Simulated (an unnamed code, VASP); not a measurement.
## One calculation of Re2Te, two programs

The input INCAR:

```
ALGO = Normal
EDIFF = 1E-7
EDIFFG = -0.04
ENCUT = 600
GGA = PE
GGA_COMPAT = False
IBRION = 2
ISIF = 3
ISMEAR = 0
LASPH = True
LCHARG = False
LREAL = False
LWAVE = False
NELM = 120
NELMIN = 4
NSW = 90
PREC = Accurate
SIGMA = 0.1
```

Contents of KPOINTS:

```
k-points
0
Gamma
  6 2 4
```

Contents of POSCAR:

```
Re2Te
1.0
    2.9866923065      0.0000000000      0.0000000000
    0.0000000000      7.6771828090      0.0000000000
    0.0000000000      0.0000000000      4.4764585756
Re Te
4 2
Direct
    0.2352704702      0.3376521973      0.0000000000
    0.7647295298      0.6623478027      0.0000000000
    0.7352704702      0.1623478027      0.5000000000
    0.2647295298      0.8376521973      0.5000000000
    0.0000000000      0.0000000000      0.0000000000
    0.5000000000      0.5000000000      0.5000000000
```

Input for the unnamed code:

```yaml
crystal:
  lattice:
    - [2.9866923065, 0.0, 0.0]
    - [0.0, 7.677182809, 0.0]
    - [0.0, 0.0, 4.4764585756]
  atoms:
    - { symbol: Re, position: [0.2352704702, 0.3376521973, 0.0] }
    - { symbol: Re, position: [0.7647295298, 0.6623478027, 0.0] }
    - { symbol: Re, position: [0.7352704702, 0.1623478027, 0.5] }
    - { symbol: Re, position: [0.2647295298, 0.8376521973, 0.5] }
    - { symbol: Te, position: [0.0, 0.0, 0.0] }
    - { symbol: Te, position: [0.5, 0.5, 0.5] }
basis:
  ecutwfc: 420
kpoints:
  mp_grid: { grid: [6, 2, 4] }
hamiltonian:
  xc: pbe
scf:
  occupations: { method: gaussian, width: 0.1 }
  lower_state_search: "off"
output:
  forces: true
  stress: true
  eigenvalues: true
relax:
  adjacent_minimum: "off"
  f_tol: 0.04
  max_steps: 70
  cell: { stress_tol: 0.4 }
```

Alike in both runs: task relaxation of cell and atoms; functional PBE; k mesh 6 × 2 × 4; occupations gaussian, width 0.1 eV; no spin polarisation.

|  | VASP | unnamed code |
| --- | --- | --- |
| version | VASP 6.6.1 | unnamed code |
| potentials or method | VASP PAW PBE potentials, release 64 (Re, Te) | scalar-relativistic, plane waves, PAW |
| plane-wave cutoff (eV) | 600 | 420 |
| valence electrons in the cell | 40 | 92 |

The unnamed code gave:

| Quantity | Value |
| --- | --- |
| gap on the k mesh at the Fermi level, each at its own relaxed structure (eV) | none |
| relaxed volume (Å³/atom) | 17.18 |
| relaxed length of the cell vector where the two differ most in proportion (Å) | 7.655 |

**Question.** Estimate VASP's values.

**Answer.** gap on the k mesh at the Fermi level, each at its own relaxed structure (eV): none; relaxed volume (Å³/atom): 17.18; relaxed length of the cell vector where the two differ most in proportion (Å): 7.654.

A gap of «none» marks a metal or a gap that the smearing closes. VASP's potentials hold 40 valence electrons a cell and the unnamed code's 92, so a difference there can come from the potentials and not from the codes.

The k mesh is coarse, so the values compare programs but aren't converged. Spin-orbit coupling is off throughout.

How long it took:

- unnamed code: 19 s of wall time on 1 thread of an Intel Xeon 6975P-C (Granite Rapids), started by `dft run input.yaml --threads 1 --pin off --max-ram 2560MiB --backend cpu --events-out ev --progress --plain --runs-dir out`.

Each run was timed once on a shared host, so it is rough. The unnamed code's time covers its whole relaxation, of 5 steps. The unnamed code was a development build.
